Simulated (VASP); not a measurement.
# Si3N4 (P31c) in VASP: a series of runs

Si3N4 is run at these levels: r2SCAN; tasks: single point, relaxation of cell and atoms.

All numbers are computed with VASP 6.6.1; they aren't measurements. Logs are shortened: lines on timing, memory, paths and dates and some standing lists are left out, and cuts for length are marked.

**1. The cell of the first run**

It takes space group P31c (No. 159, trigonal). The conventional cell has a = 7.752 Å, b = 7.752 Å, c = 5.619 Å, α = 90.00°, β = 90.00°, γ = 120.00°. Within 2.3 Å of Si (site symmetry 1) lie 4 N at 1.73 to 1.75 Å. Within 2.3 Å of Si (site symmetry 1) lie 4 N at 1.72 to 1.74 Å. N (site symmetry 3) has 3 Si at 1.73 Å within 2.3 Å. Within 2.3 Å of N (site symmetry 3) lie 3 Si at 1.73 Å. N (site symmetry 1) has 3 Si at 1.74 to 1.75 Å within 2.3 Å. Within 2.3 Å of N (site symmetry 1) lie 3 Si at 1.72 to 1.74 Å.

**2. Single point, r2SCAN**

Contents of POSCAR:

```
Si3N4
1.0
    7.7523816546      0.0000000000      0.0000000000
   -3.8761908273      6.7137594528      0.0000000000
    0.0000000000      0.0000000000      5.6193352705
Si N
12 16
Direct
    0.5124684766      0.0820404391      0.1929986816
    0.9179595609      0.4304280375      0.1929986816
    0.5695719625      0.4875315234      0.1929986816
    0.0820404391      0.5124684766      0.6929986816
    0.4304280375      0.9179595609      0.6929986816
    0.4875315234      0.5695719625      0.6929986816
    0.1671583872      0.2534373337      0.9851714534
    0.7465626663      0.9137210535      0.9851714534
    0.0862789465      0.8328416128      0.9851714534
    0.2534373337      0.1671583872      0.4851714534
    0.9137210535      0.7465626663      0.4851714534
    0.8328416128      0.0862789465      0.4851714534
    0.0000000000      0.0000000000      0.9858386974
    0.0000000000      0.0000000000      0.4858386974
    0.3333333333      0.6666666667      0.6374475132
    0.6666666667      0.3333333333      0.1374475132
    0.3446668467      0.9544619961      0.9657203514
    0.0455380039      0.3902048506      0.9657203514
    0.6097951494      0.6553331533      0.9657203514
    0.9544619961      0.3446668467      0.4657203514
    0.3902048506      0.0455380039      0.4657203514
    0.6553331533      0.6097951494      0.4657203514
    0.3182239142      0.3148122018      0.2316141100
    0.6851877982      1.0034117124      0.2316141100
   -0.0034117124      0.6817760858      0.2316141100
    0.3148122018      0.3182239142      0.7316141100
    1.0034117124      0.6851877982      0.7316141100
    0.6817760858     -0.0034117124      0.7316141100
```

Contents of INCAR.step1:

```
SYSTEM = Si3N4
  PREC = Accurate
  ENCUT = 520
  ISMEAR = 0
  SIGMA = 0.01
  LREAL = Auto
  LASPH = .True.
  NELM = 100
  NBANDS = 84
  GGA = PE
  ALGO = Normal
  EDIFF = 1E-4
  LWAVE = .True.
  LCHARG = .False.
  LUSENCCL = .False.
```

Contents of INCAR.step2:

```
SYSTEM = Si3N4
  PREC = Accurate
  ENCUT = 520
  EDIFF = 1E-7
  ISMEAR = 0
  SIGMA = 0.01
  LREAL = Auto
  LASPH = .True.
  NELM = 100
  ALGO = Normal
  ISIF = 2
  LWAVE = .False.
  LCHARG = .True.
  METAGGA = R2SCAN
  LMIXTAU = .True.
  LELF = .True.
  LVHAR = .True.
  NBANDS = 84
  ISTART = 1
  LUSENCCL = .False.
```

Contents of KPOINTS:

```
Automatic mesh
0
Gamma
  4 4 6
  0 0 0
```

Potentials or basis: VASP PAW PBE potentials, release 64 (Si, N).

Launch:

```sh
cat potpaw_PBE.64/Si/POTCAR potpaw_PBE.64/N/POTCAR > POTCAR
cp INCAR.step1 INCAR
mpirun -np 1 vasp_std > vasp.out
cp INCAR.step2 INCAR
mpirun -np 1 vasp_std > vasp.out
```

OUTCAR:

```text
SYSTEM = Si3N4
   PREC = Accurate
   ENCUT = 520
   EDIFF = 1E-7
   ISMEAR = 0
   LREAL = Auto
   LASPH = .True.
   NELM = 100
   ISIF = 2
   METAGGA = R2SCAN
   ISTART = 1

 ion  position               nearest neighbor table
   1  0.512  0.082  0.193-  16 1.73  17 1.74  24 1.74  21 1.75  10 2.91   2 2.95   3 2.95   8 2.95
                            12 2.96   5 3.02   5 3.02   9 3.10
   2  0.918  0.430  0.193-  16 1.73  18 1.74  25 1.74  20 1.75  12 2.91   3 2.95   1 2.95   9 2.95
                            11 2.96   4 3.02   4 3.02   7 3.10
   3  0.570  0.488  0.193-  16 1.73  19 1.74  23 1.74  22 1.75  11 2.91   2 2.95   1 2.95   7 2.95
                            10 2.96   6 3.02   6 3.02   8 3.10
   4  0.082  0.512  0.693-  15 1.73  20 1.74  27 1.74  18 1.75   7 2.91   6 2.95   5 2.95  11 2.95
                             9 2.96   2 3.02   2 3.02  12 3.10
   5  0.430  0.918  0.693-  15 1.73  21 1.74  28 1.74  17 1.75   9 2.91   6 2.95   4 2.95  12 2.95
                             8 2.96   1 3.02   1 3.02  10 3.10
   6  0.488  0.570  0.693-  15 1.73  22 1.74  26 1.74  19 1.75   8 2.91   4 2.95   5 2.95  10 2.95
                             7 2.96   3 3.02   3 3.02  11 3.10
   7  0.167  0.253  0.985-  23 1.72  13 1.73  26 1.74  18 1.74   4 2.91   3 2.95   6 2.96   8 3.00
                             9 3.00  10 3.04  10 3.04   2 3.10
   8  0.747  0.914  0.985-  24 1.72  13 1.73  28 1.74  19 1.74   6 2.91   1 2.95   5 2.96   9 3.00
                             7 3.00  12 3.04  12 3.04   3 3.10
   9  0.086  0.833  0.985-  25 1.72  13 1.73  27 1.74  17 1.74   5 2.91   2 2.95   4 2.96   8 3.00
                             7 3.00  11 3.04  11 3.04   1 3.10
  10  0.253  0.167  0.485-  26 1.72  14 1.73  23 1.74  21 1.74   1 2.91   6 2.95   3 2.96  12 3.00
                            11 3.00   7 3.04   7 3.04   5 3.10
  11  0.914  0.747  0.485-  27 1.72  14 1.73  25 1.74  22 1.74   3 2.91   4 2.95   2 2.96  12 3.00
                            10 3.00   9 3.04   9 3.04   6 3.10
  12  0.833  0.086  0.485-  28 1.72  14 1.73  24 1.74  20 1.74   2 2.91   5 2.95   1 2.96  10 3.00
                            11 3.00   8 3.04   8 3.04   4 3.10
  13  0.000  0.000  0.986-   8 1.73   9 1.73   7 1.73
  14  0.000  0.000  0.486-  12 1.73  10 1.73  11 1.73
  15  0.333  0.667  0.637-   5 1.73   4 1.73   6 1.73
  16  0.667  0.333  0.137-   2 1.73   1 1.73   3 1.73
  17  0.345  0.954  0.966-   1 1.74   9 1.74   5 1.75
  18  0.046  0.390  0.966-   2 1.74   7 1.74   4 1.75
[... 8 lines left out ...]
  27  0.003  0.685  0.732-  11 1.72   9 1.74   4 1.74
  28  0.682  0.997  0.732-  12 1.72   8 1.74   5 1.74

  LATTYP: Found a hexagonal cell.
 ALAT       =     7.7523816546
 C/A-ratio  =     0.7248527641

  Lattice vectors:

 A1 = (   7.7523816546,   0.0000000000,   0.0000000000)
 A2 = (  -3.8761908273,   6.7137594528,   0.0000000000)
 A3 = (   0.0000000000,   0.0000000000,   5.6193352705)

Analysis of symmetry for initial positions (statically):
=====================================================================
 Subroutine PRICEL returns:
 Original cell was already a primitive cell.

 Routine SETGRP: Setting up the symmetry group for a
 hexagonal supercell.

 Subroutine GETGRP returns: Found  6 space group operations
 (whereof  3 operations were pure point group operations)
 out of a pool of 24 trial point group operations.

The static configuration has the point symmetry C_3 .
 The point group associated with its full space group is C_3v.

Analysis of symmetry for dynamics (positions and initial velocities):
=====================================================================
 Subroutine PRICEL returns:
 Original cell was already a primitive cell.

 Routine SETGRP: Setting up the symmetry group for a
 hexagonal supercell.

 Subroutine GETGRP returns: Found  6 space group operations
 (whereof  3 operations were pure point group operations)
 out of a pool of 24 trial point group operations.

The dynamic configuration has the point symmetry C_3 .
 The point group associated with its full space group is C_3v.

 Subroutine INISYM returns: Found  6 space group operations
 (whereof  3 operations are pure point group operations),
 and found     1 'primitive' translations

----------------------------------------------------------------------------------------

                                     Primitive cell

  volume of cell :     292.4731

  direct lattice vectors                    reciprocal lattice vectors
     7.752381655  0.000000000  0.000000000     0.128992617  0.074473922 -0.000000000
    -3.876190827  6.713759453  0.000000000     0.000000000  0.148947845  0.000000000
     0.000000000  0.000000000  5.619335270     0.000000000 -0.000000000  0.177956992

  length of vectors
     7.752381655  7.752381655  5.619335270     0.148947845  0.148947845  0.177956992

  position of ions in fractional coordinates (direct lattice)
     0.512468477  0.082040439  0.192998682
     0.917959561  0.430428038  0.192998682
     0.569571962  0.487531523  0.192998682
     0.082040439  0.512468477  0.692998682
     0.430428038  0.917959561  0.692998682
     0.487531523  0.569571962  0.692998682
[... 20 lines left out ...]
     0.003411712  0.685187798  0.731614110
     0.681776086  0.996588288  0.731614110

  ion indices of the primitive-cell ions
   primitive index   ion index
                 1           1
                 2           2
                 3           3
                 4           4
                 5           5
                 6           6
[... 20 lines left out ...]
                27          27
                28          28

----------------------------------------------------------------------------------------

 KPOINTS: Automatic mesh

Automatic generation of k-mesh.
 Grid dimensions read from file:
 generate k-points for:    4    4    6

 Generating k-lattice:

  Cartesian coordinates                     Fractional coordinates (reciprocal lattice)
     0.032248154  0.018618481 -0.000000000     0.250000000  0.000000000  0.000000000
     0.000000000  0.037236961  0.000000000     0.000000000  0.250000000  0.000000000
     0.000000000 -0.000000000  0.029659499     0.000000000  0.000000000  0.166666667

  Length of vectors
     0.037236961  0.037236961  0.029659499

  Shift w.r.t. Gamma in fractional coordinates (k-lattice)
     0.000000000  0.000000000  0.000000000

 Subroutine IBZKPT returns following result:
 ===========================================

 Found     18 irreducible k-points:

 Following reciprocal coordinates:
            Coordinates               Weight
  0.000000  0.000000  0.000000      1.000000
  0.250000  0.000000  0.000000      6.000000
  0.500000  0.000000  0.000000      3.000000
  0.250000  0.250000  0.000000      6.000000
  0.000000  0.000000  0.166667      2.000000
  0.250000  0.000000  0.166667     12.000000
[... 10 lines left out ...]
  0.500000  0.000000  0.500000      3.000000
  0.250000  0.250000  0.500000      6.000000
   k-points           NKPTS =     18   k-points in BZ     NKDIM =     18   number of bands    NBANDS=     84
   number of dos      NEDOS =    301   number of ions     NIONS =     28
   total plane-waves  NPLWV = 151200
   dimension x,y,z NGX =    60 NGY =   60 NGZ =   42
   dimension x,y,z NGXF=   120 NGYF=  120 NGZF=   84
   ions per type =              12  16
   NGX,Y,Z   is equivalent  to a cutoff of  12.87, 12.87, 12.43 a.u.
   NGXF,Y,Z  is equivalent  to a cutoff of  25.73, 25.73, 24.85 a.u.
 SYSTEM =  Si3N4
   PREC   = accura    normal or accurate (medium, high low for compatibility)
   ISTART =      1    job   : 0-new  1-cont  2-samecut
   ICHARG =      0    charge: 1-file 2-atom 10-const
   ISPIN  =      1    spin polarized calculation?
   LNONCOLLINEAR =      F non collinear calculations
   LSORBIT =      F    spin-orbit coupling
   LASPH  =      T    aspherical Exc in radial PAW
   ENCUT  =  520.0 eV  38.22 Ry    6.18 a.u.  14.41 14.41 10.45*2*pi/ulx,y,z
   NELM   =    100;   NELMIN=  2; NELMDL=  0     # of ELM steps
   EDIFF  = 0.1E-06   stopping-criterion for ELM
   LREAL  =      T    real-space projection
   EDIFFG = 0.1E-05   stopping-criterion for IOM
   NSW    =      0    number of steps for IOM
   IBRION =     -1    ionic relax: 0-MD 1-quasi-New 2-CG
   NFREE  =      0    steps in history (QN), initial steepest desc. (CG)
   ISIF   =      2    stress and relaxation
   ISYM   =      2    0-nonsym 1-usesym 2-fastsym
   POTIM  = 0.5000    time-step for ionic-motion
   TEBEG  =    0.0;   TEEND  =   0.0 temperature during run
   PSTRESS=    0.0 pullay stress
   NELECT =     128.0000    total number of electrons
   NUPDOWN=      -1.0000    fix difference up-down
   EMIN   =  10.00;   EMAX   =-10.00  energy-range for DOS
   EFERMI =   0.00;   METHOD = LEGACY
   ISMEAR =     0;   SIGMA  =   0.01  broadening in eV -4-tet -1-fermi 0-gaus
   EFERMI_NEDOS =   21; number of points for ismear=-14 and -15
   IALGO  =     38    algorithm
   IMIX   =      4    mixing-type and parameters
     AMIX     =   0.40;   BMIX     =  1.00
     AMIX_MAG =   1.60;   BMIX_MAG =  1.00
  volume/ion in A,a.u.               =      10.45        70.49
  Fermi-wavevector in a.u.,A,eV,Ry     =   1.242938  2.348813 21.019577  1.544895
  Thomas-Fermi vector in A             =   2.377271
   LORBIT       =      0    0 simple, 1 ext, 2 COOP (PROOUT), +10 PAW based schemes
   METAGGA = R2SCAN    functional components
   LHFCALC =     F    Hartree Fock is set to
   AEXX    =    0.0000 exact exchange contribution
   IVDW    =     0    specifies the selected vdW correction
   LEPSILON=     F    determine dielectric tensor
   LRPA    =     F    only Hartree local field effects (RPA)
 non-spin polarized calculation
 Gauss-broadening in eV      SIGMA  =   0.01
  energy-cutoff  :      520.00
  volume of cell :      292.47
 maximum number of plane-waves:      7894
 NGX is ok and might be reduce to    60
   NGX = 29   NGY = 29   NGZ = 21

 number of electron     128.0000002 magnetization

 Free energy of the ion-electron system (eV)
  ---------------------------------------------------
  ext. energy  EPLUGINS =         0.00000000
  ---------------------------------------------------
  free energy    TOTEN  =      -288.24930957 eV

  energy without entropy =     -288.24930957  energy(sigma->0) =     -288.24930957

 E-fermi :   6.2932     XC(G=0): -11.3411

 val. band max:        6.2402601154   @ k =   0.5000   0.0000   0.0000
 cond. band min:      11.5776784837   @ k =   0.0000   0.0000   0.0000
 fundamental gap:      5.3374183683
 Fermi energy:         6.2932380142

 k-point     1 :       0.0000    0.0000    0.0000
  band No.  band energies     occupation
      1     -12.7328      2.00000
      2     -11.1426      2.00000
      3     -11.1426      2.00000
      4     -10.6681      2.00000
      5     -10.6681      2.00000
      6     -10.6072      2.00000
[... 68 lines left out ...]
     75      13.4975      0.00000
     76      13.5880      0.00000
[... 1341 lines left out ...]
     75      13.9875      0.00000
     76      14.1218      0.00000
 [bands above 76 left out]

------------------------ aborting loop because EDIFF is reached ----------------------------------------

  FORCE on cell =-STRESS in cart. coord.  units (eV):
  Direction    XX          YY          ZZ          XY          YZ          ZX
  --------------------------------------------------------------------------------------
  -------------------------------------------------------------------------------------
  Total       -0.2616313     -0.2616313     -0.3550428      0.0000000     -0.0000000      0.0000000
  in kB       -1.4332249     -1.4332249     -1.9449367      0.0000000     -0.0000000      0.0000000
  external PRESSURE =      -1.6037955 kB  Pullay stress =       0.0000000 kB

 VOLUME and BASIS-vectors are now :
 -----------------------------------------------------------------------------
  energy-cutoff  :      520.00
  volume of cell :      292.47
      direct lattice vectors                 reciprocal lattice vectors
     7.752381655  0.000000000  0.000000000     0.128992617  0.074473922 -0.000000000
    -3.876190827  6.713759453  0.000000000     0.000000000  0.148947845  0.000000000
     0.000000000  0.000000000  5.619335270     0.000000000 -0.000000000  0.177956992

 POSITION                                       TOTAL-FORCE (eV/Angst)
 -----------------------------------------------------------------------------------
      3.65485      0.55080      1.08452         0.000689     -0.008633     -0.005626
      5.44795      2.88979      1.08452         0.007132      0.004913     -0.005626
      2.52577      3.27317      1.08452        -0.007821      0.003720     -0.005626
     -1.35042      3.44059      3.89419        -0.007821     -0.003720     -0.005626
     -0.22134      6.16296      3.89419         0.000689      0.008633     -0.005626
      1.57176      3.82397      3.89419         0.007132     -0.004913     -0.005626
[... 20 lines left out ...]
     -2.62947      4.60019      4.11118        -0.001589      0.003526     -0.002627
      1.42242      6.69085      4.11118         0.003848     -0.000387     -0.002627
 -----------------------------------------------------------------------------------
    total drift:                               -0.000007     -0.000011     -0.000133

  FREE ENERGIE OF THE ION-ELECTRON SYSTEM (eV)
  ---------------------------------------------------
  free  energy   TOTEN  =      -288.2493095666 eV

  energy  without entropy=     -288.2493095666  energy(sigma->0) =     -288.24930957
```

It took 6.7 min on 1 × NVIDIA H100 80GB with 1 thread of AMD EPYC 7R13 (Zen 3), shared host; peak memory 1.6 GiB.

Results:

| Property | Result |
| --- | --- |
| Free energy | -288.2493 eV |
| Pressure | -0.2 GPa |
| Largest force | 0.010 eV/Å |
| Band gap on the k mesh | 5.34 eV (least direct gap 5.40 eV) |

Forces in eV/Å, atoms in the order of the input:
```
Si   0.001 -0.009 -0.006
Si   0.007  0.005 -0.006
Si  -0.008  0.004 -0.006
Si  -0.008 -0.004 -0.006
Si   0.001  0.009 -0.006
Si   0.007 -0.005 -0.006
Si   0.002 -0.003  0.002
Si   0.001  0.003  0.002
Si  -0.004 -0.001  0.002
Si  -0.004  0.001  0.002
Si   0.002  0.003  0.002
Si   0.001 -0.003  0.002
N    0.000  0.000  0.001
N    0.000  0.000  0.001
N    0.000  0.000  0.002
N    0.000  0.000  0.002
N    0.000  0.003  0.005
N   -0.003 -0.002  0.005
N    0.003 -0.002  0.005
N    0.003  0.002  0.005
N    0.000 -0.003  0.005
N   -0.003  0.002  0.005
N   -0.002 -0.004 -0.003
N    0.004  0.000 -0.003
N   -0.002  0.003 -0.003
N   -0.002 -0.003 -0.003
N   -0.002  0.004 -0.003
N    0.004  0.000 -0.003
```

Caveat: the PAW data sets were made with another functional, which shifts forces and pressure a little. A k mesh can miss the band edges.

[end of part 1 of 2]
